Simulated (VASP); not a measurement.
# P (Fd-3m) in VASP: notebook, part 2 of 2

VASP 6.6.1.

## 3. Electric field gradients, PBE (20.16 Å³/atom)

This run uses another cell than the first one, of 20.16 Å³/atom.

The input, INCAR:

```
SYSTEM = P
ALGO     = Normal         ! electronic algorithm
EDIFF    = 1E-8           ! SCF threshold, eV
ENCUT    = 520            ! plane-wave cutoff, eV
GGA      = PE             ! functional
ISIF     = 2              ! what is computed and relaxed
ISMEAR   = -1             ! smearing method
LASPH    = .True.         ! aspherical terms in the spheres
LCHARG   = .False.        ! write CHGCAR
LEFG     = .True.       
LREAL    = .False.        ! projectors in reciprocal space
LWAVE    = .False.        ! write WAVECAR
NBANDS   = 12             ! bands
NELM     = 100            ! most SCF steps
PREC     = Accurate       ! precision mode
SIGMA    = 0.08           ! smearing width, eV
```

The input, KPOINTS:

```
k-points
0
Gamma
  11 11 11
  0 0 0
```

The input, POSCAR:

```
P
1.0
    0.0000000000      2.7217611378      2.7217611378
    2.7217611378      0.0000000000      2.7217611378
    2.7217611378      2.7217611378      0.0000000000
P
2
Direct
    0.0000000000      0.0000000000      0.0000000000
    0.2500000000      0.2500000000      0.2500000000
```

Potentials or basis: VASP PAW PBE potentials, release 64 (P).

On the command line:

```sh
> cat potpaw_PBE.64/P/POTCAR > POTCAR
> mpirun -np 1 vasp_std > vasp.out
```

OUTCAR:

```text
SYSTEM = P
   EDIFF = 1E-8
   ENCUT = 520
   GGA = PE
   ISIF = 2
   ISMEAR = -1
   LASPH = .True.
   LREAL = .False.
   NELM = 100
   PREC = Accurate

 ion  position               nearest neighbor table
   1  0.000  0.000  0.000-   2 2.36   2 2.36   2 2.36   2 2.36
   2  0.250  0.250  0.250-   1 2.36   1 2.36   1 2.36   1 2.36

  LATTYP: Found a face centered cubic cell.
 ALAT       =     5.4435222756

  Lattice vectors:

 A1 = (   0.0000000000,   2.7217611378,   2.7217611378)
 A2 = (   2.7217611378,   0.0000000000,   2.7217611378)
 A3 = (   2.7217611378,   2.7217611378,   0.0000000000)

Analysis of symmetry for initial positions (statically):
=====================================================================
 Subroutine PRICEL returns:
 Original cell was already a primitive cell.

 Routine SETGRP: Setting up the symmetry group for a
 face centered cubic supercell.

 Subroutine GETGRP returns: Found 48 space group operations
 (whereof 24 operations were pure point group operations)
 out of a pool of 48 trial point group operations.

The static configuration has the point symmetry T_d .
 The point group associated with its full space group is O_h .

Analysis of symmetry for dynamics (positions and initial velocities):
=====================================================================
 Subroutine PRICEL returns:
 Original cell was already a primitive cell.

 Routine SETGRP: Setting up the symmetry group for a
 face centered cubic supercell.

 Subroutine GETGRP returns: Found 48 space group operations
 (whereof 24 operations were pure point group operations)
 out of a pool of 48 trial point group operations.

The dynamic configuration has the point symmetry T_d .
 The point group associated with its full space group is O_h .

 Subroutine INISYM returns: Found 48 space group operations
 (whereof 24 operations are pure point group operations),
 and found     1 'primitive' translations

----------------------------------------------------------------------------------------

                                     Primitive cell

  volume of cell :      40.3255

  direct lattice vectors                    reciprocal lattice vectors
     0.000000000  2.721761138  2.721761138    -0.183704585  0.183704585  0.183704585
     2.721761138  0.000000000  2.721761138     0.183704585 -0.183704585  0.183704585
     2.721761138  2.721761138  0.000000000     0.183704585  0.183704585 -0.183704585

  length of vectors
     3.849151515  3.849151515  3.849151515     0.318185675  0.318185675  0.318185675

  position of ions in fractional coordinates (direct lattice)
     0.000000000  0.000000000  0.000000000
     0.250000000  0.250000000  0.250000000

  ion indices of the primitive-cell ions
   primitive index   ion index
                 1           1
                 2           2

----------------------------------------------------------------------------------------

 KPOINTS: k-points

Automatic generation of k-mesh.
 Grid dimensions read from file:
 generate k-points for:   11   11   11
[... 84 lines left out ...]
     AMIX_MAG =   1.60;   BMIX_MAG =  1.00
  volume/ion in A,a.u.               =      20.16       136.07
  Fermi-wavevector in a.u.,A,eV,Ry     =   1.028525  1.943630 14.393107  1.057864
  Thomas-Fermi vector in A             =   2.162526
   LORBIT       =      0    0 simple, 1 ext, 2 COOP (PROOUT), +10 PAW based schemes
   GGA     = PE    functional components
   LHFCALC =     F    Hartree Fock is set to
   AEXX    =    0.0000 exact exchange contribution
   IVDW    =     0    specifies the selected vdW correction
   LEPSILON=     F    determine dielectric tensor
   LRPA    =     F    only Hartree local field effects (RPA)
 non-spin polarized calculation
  energy-cutoff  :      520.00
  volume of cell :       40.33
 maximum number of plane-waves:      1099
 NGX is ok and might be reduce to    30
   NGX = 15   NGY = 15   NGZ = 15

 number of electron      10.0000000 magnetization

 number of electron       9.9999998 magnetization

 Free energy of the ion-electron system (eV)
  ---------------------------------------------------
  ext. energy  EPLUGINS =         0.00000000
  ---------------------------------------------------
  free energy    TOTEN  =        -9.66631516 eV

  energy without entropy =       -9.64603034  energy(sigma->0) =       -9.65617275

 E-fermi :   6.1193     XC(G=0):  -9.6195

 val. band max:        6.0608362705   @ k =   0.1818   0.0909   0.0000
 cond. band min:       6.1475443000   @ k =   0.4545   0.3636   0.0909
 fundamental gap:      0.0867080295
 Fermi energy:         6.1192561528

 k-point     1 :       0.0000    0.0000    0.0000
  band No.  band energies     occupation
      1      -9.0126      2.00000
      2       2.8740      2.00000
      3       3.0546      2.00000
      4       3.0546      2.00000
      5       3.0546      2.00000
      6       6.2145      0.46642
      7       6.2145      0.46642
      8       6.2145      0.46642
      9      12.1977      0.00000
     10      12.9477      0.00000
     11      12.9477      0.00000
     12      16.4072      0.00000
[... 331 lines left out ...]
 k-point    24 :      -0.1818    0.1818    0.0000
  band No.  band energies     occupation
      1      -8.0309      2.00000
      2      -1.7488      2.00000
      3       0.9856      2.00000
      4       2.4417      2.00000
      5       5.3893      1.99978
      6       7.3009      0.00000
      7       7.4434      0.00000
      8       8.7294      0.00000
      9      11.5108      0.00000
     10      13.6891      0.00000
     11      14.4383      0.00000
     12      16.8736      0.00000

 [... further k-points ...]

------------------------ aborting loop because EDIFF is reached ----------------------------------------

  FORCE on cell =-STRESS in cart. coord.  units (eV):
  Direction    XX          YY          ZZ          XY          YZ          ZX
  --------------------------------------------------------------------------------------
  -------------------------------------------------------------------------------------
  Total        0.1995637      0.1995637      0.1995637     -0.0000000      0.0000000      0.0000000
  in kB        7.9288829      7.9288829      7.9288829     -0.0000000      0.0000000      0.0000000
  external PRESSURE =       7.9288829 kB  Pullay stress =       0.0000000 kB

 VOLUME and BASIS-vectors are now :
 -----------------------------------------------------------------------------
  energy-cutoff  :      520.00
  volume of cell :       40.33
      direct lattice vectors                 reciprocal lattice vectors
     0.000000000  2.721761138  2.721761138    -0.183704585  0.183704585  0.183704585
     2.721761138  0.000000000  2.721761138     0.183704585 -0.183704585  0.183704585
     2.721761138  2.721761138  0.000000000     0.183704585  0.183704585 -0.183704585

 POSITION                                       TOTAL-FORCE (eV/Angst)
 -----------------------------------------------------------------------------------
      0.00000      0.00000      0.00000        -0.000000     -0.000000     -0.000000
      1.36088      1.36088      1.36088         0.000000      0.000000      0.000000
 -----------------------------------------------------------------------------------
    total drift:                               -0.000000     -0.000000     -0.000000

  FREE ENERGIE OF THE ION-ELECTRON SYSTEM (eV)
  ---------------------------------------------------
  free  energy   TOTEN  =        -9.6663151554 eV

  energy  without entropy=       -9.6460303420  energy(sigma->0) =       -9.65617275

 Electric field gradients (V/A^2)
---------------------------------------------------------------------
 ion       V_xx      V_yy      V_zz      V_xy      V_xz      V_yz
---------------------------------------------------------------------
   1      -0.000    -0.000    -0.000    -0.000    -0.000    -0.000
   2      -0.000    -0.000    -0.000    -0.000    -0.000    -0.000
---------------------------------------------------------------------

 Electric field gradients after diagonalization (V/A^2)
 (convention: |V_zz| > |V_xx| > |V_yy|)
----------------------------------------------------------------------
 ion       V_xx      V_yy      V_zz     asymmetry (V_yy - V_xx)/ V_zz
----------------------------------------------------------------------
   1       0.000     0.000    -0.000       0.000
   2       0.000     0.000    -0.000       0.000
----------------------------------------------------------------------

           NMR quadrupolar parameters

 Cq : quadrupolar parameter    Cq=e*Q*V_zz/h
 eta: asymmetry parameters     (V_yy - V_xx)/ V_zz
 Q  : nuclear electric quadrupole moment in mb (millibarn)
----------------------------------------------------------------------
 ion       Cq(MHz)       eta       Q (mb)
----------------------------------------------------------------------
   1      -0.000       0.000       1.000
   2      -0.000       0.000       1.000
----------------------------------------------------------------------
```

Run time: 24 s. Hardware: 1 thread of AMD EPYC 7R13 (Zen 3), shared host; peak memory 0.14 GiB.

What came out:

| Item | Value |
| --- | --- |
| Free energy | -9.6663 eV |
| Pressure | 0.8 GPa |
| Band gap on the k mesh | zero (bands 5 and 6 overlap by 1.79 eV) |
| Largest electric field gradient by atom | under 0.05 V/Å² on every atom |

## 4. Electric field gradients, PBE

This run uses another cell than the first one, of 20.57 Å³/atom.

The input, INCAR:

```
  PREC = Accurate
  ENCUT = 520
  EDIFF = 1E-8
  ISMEAR = -1
  SIGMA = 0.08
  LREAL = F
  LASPH = T
  NELM = 100
  ALGO = Normal
  ISIF = 2
  LWAVE = F
  LCHARG = F
  GGA = PE
  LEFG = T
  NBANDS = 12
```

The input, KPOINTS:

```
Automatic mesh
0
Gamma
  11 11 11
```

The input, POSCAR:

```
P
1.0
    0.0000000000      2.7401519736      2.7401519736
    2.7401519736      0.0000000000      2.7401519736
    2.7401519736      2.7401519736      0.0000000000
P
2
Direct
    0.0000000000      0.0000000000      0.0000000000
    0.2500000000      0.2500000000      0.2500000000
```

Potentials or basis: VASP PAW PBE potentials, release 64 (P).

On the command line:

```sh
> cat potpaw_PBE.64/P/POTCAR > POTCAR
> mpirun -np 1 vasp_std > vasp.out
```

OUTCAR:

```text
PREC = Accurate
   ENCUT = 520
   EDIFF = 1E-8
   ISMEAR = -1
   LREAL = F
   LASPH = T
   NELM = 100
   ISIF = 2
   GGA = PE

 ion  position               nearest neighbor table
   1  0.000  0.000  0.000-   2 2.37   2 2.37   2 2.37   2 2.37
   2  0.250  0.250  0.250-   1 2.37   1 2.37   1 2.37   1 2.37

  LATTYP: Found a face centered cubic cell.
 ALAT       =     5.4803039472

  Lattice vectors:

 A1 = (   0.0000000000,   2.7401519736,   2.7401519736)
 A2 = (   2.7401519736,   0.0000000000,   2.7401519736)
 A3 = (   2.7401519736,   2.7401519736,   0.0000000000)

Analysis of symmetry for initial positions (statically):
=====================================================================
 Subroutine PRICEL returns:
 Original cell was already a primitive cell.

 Routine SETGRP: Setting up the symmetry group for a
 face centered cubic supercell.

[... 551 lines left out ...]
  energy-cutoff  :      520.00
  volume of cell :       41.15
      direct lattice vectors                 reciprocal lattice vectors
     0.000000000  2.740151974  2.740151974    -0.182471631  0.182471631  0.182471631
     2.740151974  0.000000000  2.740151974     0.182471631 -0.182471631  0.182471631
     2.740151974  2.740151974  0.000000000     0.182471631  0.182471631 -0.182471631

 POSITION                                       TOTAL-FORCE (eV/Angst)
 -----------------------------------------------------------------------------------
      0.00000      0.00000      0.00000        -0.000000     -0.000000      0.000000
      1.37008      1.37008      1.37008         0.000000      0.000000     -0.000000
 -----------------------------------------------------------------------------------
    total drift:                                0.000000     -0.000000     -0.000000

  FREE ENERGIE OF THE ION-ELECTRON SYSTEM (eV)
  ---------------------------------------------------
  free  energy   TOTEN  =        -9.6682056226 eV

  energy  without entropy=       -9.6471314965  energy(sigma->0) =       -9.65766856

 Electric field gradients (V/A^2)
---------------------------------------------------------------------
 ion       V_xx      V_yy      V_zz      V_xy      V_xz      V_yz
---------------------------------------------------------------------
   1      -0.000     0.000     0.000    -0.000    -0.000    -0.000
   2      -0.000     0.000     0.000    -0.000    -0.000    -0.000
---------------------------------------------------------------------

 Electric field gradients after diagonalization (V/A^2)
 (convention: |V_zz| > |V_xx| > |V_yy|)
----------------------------------------------------------------------
 ion       V_xx      V_yy      V_zz     asymmetry (V_yy - V_xx)/ V_zz
----------------------------------------------------------------------
   1       0.000     0.000    -0.001       0.000
   2       0.000     0.000    -0.001       0.000
----------------------------------------------------------------------

           NMR quadrupolar parameters

 Cq : quadrupolar parameter    Cq=e*Q*V_zz/h
 eta: asymmetry parameters     (V_yy - V_xx)/ V_zz
 Q  : nuclear electric quadrupole moment in mb (millibarn)
----------------------------------------------------------------------
 ion       Cq(MHz)       eta       Q (mb)
----------------------------------------------------------------------
   1      -0.000       0.000       1.000
   2      -0.000       0.000       1.000
----------------------------------------------------------------------
```

stdout:

```text
POSCAR found type information on POSCAR P
 POSCAR found :  1 types and       2 ions
 scaLAPACK will be used
 LDA part: xc-table for (Slater+PW92), standard interpolation
 POSCAR, INCAR and KPOINTS ok, starting setup
 FFT: planning ... GRIDC
 FFT: planning ... GRID_SOFT
 FFT: planning ... GRID
 WAVECAR not read
 entering main loop
ion   1

ion   2
```

It took 26 s on 1 thread of AMD EPYC 7R13 (Zen 3), shared host; peak memory 0.14 GiB.

Results:

```
Free energy                             : -9.6682 eV
Pressure                                : -0.1 GPa
Band gap on the k mesh                  : zero (bands 5 and 6 overlap by 1.73 eV)
Largest electric field gradient by atom : under 0.05 V/Å² on every atom
```

## 5. Electric field gradients, PBE

This run uses another cell than the first one, of 20.57 Å³/atom.

The input, INCAR:

```
SYSTEM = P
ALGO = Normal ; EDIFF = 1E-8
ENCUT = 520 ; GGA = PE
ISIF = 2 ; ISMEAR = -1
LASPH = .True. ; LCHARG = .False.
LEFG = .True. ; LREAL = .False.
LWAVE = .False. ; NBANDS = 12
NELM = 60 ; PREC = Accurate
SIGMA = 0.08
```

The input, KPOINTS:

```
k-points
0
Gamma
  11 11 11
  0 0 0
```

POSCAR is that of step 4.

Potentials or basis: VASP PAW PBE potentials, release 64 (P).

On the command line:

```sh
> cat potpaw_PBE.64/P/POTCAR > POTCAR
> mpirun -np 1 vasp_std > vasp.out
```

OUTCAR:

```text
SYSTEM = P
   EDIFF = 1E-8
   ENCUT = 520
   GGA = PE
   ISIF = 2
   ISMEAR = -1
   LASPH = .True.
   LREAL = .False.
   NELM = 60
   PREC = Accurate

 ion  position               nearest neighbor table
   1  0.000  0.000  0.000-   2 2.37   2 2.37   2 2.37   2 2.37
   2  0.250  0.250  0.250-   1 2.37   1 2.37   1 2.37   1 2.37

  LATTYP: Found a face centered cubic cell.
 ALAT       =     5.4803039472

  Lattice vectors:

 A1 = (   0.0000000000,   2.7401519736,   2.7401519736)
[... 577 lines left out ...]
  ---------------------------------------------------
  free  energy   TOTEN  =        -9.6682056226 eV

  energy  without entropy=       -9.6471314965  energy(sigma->0) =       -9.65766856

 Electric field gradients (V/A^2)
---------------------------------------------------------------------
 ion       V_xx      V_yy      V_zz      V_xy      V_xz      V_yz
---------------------------------------------------------------------
   1      -0.000     0.000     0.000    -0.000    -0.000    -0.000
   2      -0.000     0.000     0.000    -0.000    -0.000    -0.000
---------------------------------------------------------------------

 Electric field gradients after diagonalization (V/A^2)
 (convention: |V_zz| > |V_xx| > |V_yy|)
----------------------------------------------------------------------
 ion       V_xx      V_yy      V_zz     asymmetry (V_yy - V_xx)/ V_zz
----------------------------------------------------------------------
   1       0.000     0.000    -0.001       0.000
   2       0.000     0.000    -0.001       0.000
----------------------------------------------------------------------

           NMR quadrupolar parameters

 Cq : quadrupolar parameter    Cq=e*Q*V_zz/h
 eta: asymmetry parameters     (V_yy - V_xx)/ V_zz
 Q  : nuclear electric quadrupole moment in mb (millibarn)
----------------------------------------------------------------------
 ion       Cq(MHz)       eta       Q (mb)
----------------------------------------------------------------------
   1      -0.000       0.000       1.000
   2      -0.000       0.000       1.000
----------------------------------------------------------------------
```

stdout:

```text
POSCAR found type information on POSCAR P
 POSCAR found :  1 types and       2 ions
 scaLAPACK will be used
 LDA part: xc-table for (Slater+PW92), standard interpolation
 POSCAR, INCAR and KPOINTS ok, starting setup
 FFT: planning ... GRIDC
 FFT: planning ... GRID_SOFT
 FFT: planning ... GRID
 WAVECAR not read
 entering main loop
ion   1

ion   2
```

Run time: 26 s. Hardware: 1 thread of AMD EPYC 7R13 (Zen 3), shared host; peak memory 0.14 GiB.

Results:

```yaml
Free_energy: -9.6682 eV
Pressure: -0.1 GPa
Band_gap_on_the_k_mesh: zero (bands 5 and 6 overlap by 1.73 eV)
Largest_electric_field_gradient_by_atom: under 0.05 V/Å² on every atom
```

## 6. Summary

| cell | gap on the mesh (eV) | pressure (GPa) |
| --- | --- | --- |
| a = 3.797 Å, angles 60.0°, 2 atoms | none | 2.8 |
| a = 3.849 Å, angles 60.0°, 2 atoms | none | 0.8 |
| a = 3.875 Å, angles 60.0°, 2 atoms | none | -0.1 |

Alike in all rows: task electric field gradients; level PBE; potentials or basis VASP PAW PBE potentials, release 64 (P); no spin polarisation; k mesh 11 × 11 × 11; cutoff (eV) 520; smearing fermi-dirac 0.08 eV.

Total energies depend on the potentials used, so only differences within one code and one set of settings carry meaning.

The gap in the log of VASP goes by the Fermi energy; the results here count the filled bands.